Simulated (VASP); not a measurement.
Wanted: the native input for a VASP 6.6.1 run.

* Task: relaxation of the atoms
* Functional: r2SCAN
* Potentials or basis: VASP PAW PBE potentials, release 64 (B, P)
* Cutoff: 500 eV
* k mesh: 9 × 9 × 9
* Occupations: gaussian, width 0.02 eV
* Spin: no spin polarisation
* Dipole correction: no
* Further INCAR settings: ALGO = Normal; EDIFF = 1e-07; IBRION = 2; EDIFFG = -0.002; NSW = 60

The system is BP (scan).

```xyz
2
Lattice="-0.0059 2.2851 2.2851 2.2851 -0.0059 2.2851 2.2851 2.2851 -0.0059" Properties=species:S:1:pos:R:3 pbc="T T T"
B    -0.0019   -0.0019   -0.0019
P     1.1429    1.1429    1.1429
```

This cell differs from its parent crystal: strained cell.

One way to write it, as run:

POSCAR

```
BP
1.0
   -0.0058559223      2.2850744763      2.2850744763
    2.2850744763     -0.0058559223      2.2850744763
    2.2850744763      2.2850744763     -0.0058559223
B P
1 1
Direct
   -0.0004066127     -0.0004066127     -0.0004066127
    0.2504066127      0.2504066127      0.2504066127
```

INCAR.step1

```
PREC = Accurate
ENCUT = 500
ISMEAR = 0
SIGMA = 0.02
LREAL = False
LASPH = True
NELM = 120
GGA = PE
ALGO = Normal
EDIFF = 1E-5
LWAVE = True
LCHARG = False
GGA_COMPAT = False
IBRION = 2
EDIFFG = -0.01
NELMIN = 4
NSW = 100
```

INCAR.step2

```
PREC = Accurate
ENCUT = 500
EDIFF = 1E-7
ISMEAR = 0
SIGMA = 0.02
LREAL = False
LASPH = True
NELM = 120
ALGO = Normal
ISIF = 2
LWAVE = False
LCHARG = False
METAGGA = R2SCAN
LMIXTAU = True
IBRION = 2
NSW = 60
EDIFFG = -0.002
ISTART = 1
GGA_COMPAT = False
NELMIN = 4
```

KPOINTS

```
regular mesh
0
Gamma
  9 9 9
```

Potentials or basis: VASP PAW PBE potentials, release 64 (B, P).

Command:

```sh
$ cat potpaw_PBE.64/B/POTCAR potpaw_PBE.64/P/POTCAR > POTCAR
$ cp INCAR.step1 INCAR
$ mpirun -np 1 vasp_std > vasp.out
$ cp INCAR.step2 INCAR
$ mpirun -np 1 vasp_std > vasp.out
```

It gave:

The energy gained by relaxing is 0.1 meV/atom. The ionic steps are 3 and the pressure after relaxing is -4.7 GPa. The band gap on the k mesh is 1.48 eV, indirect (least direct gap 3.56 eV).

Caveat: the cell differs from its parent crystal (strained cell); the PAW data sets were made with another functional, which shifts forces and pressure a little.

Wall time 66 s on 1 thread of AMD EPYC 9R45 (Zen 5) (shared host), peak memory 0.11 GiB.
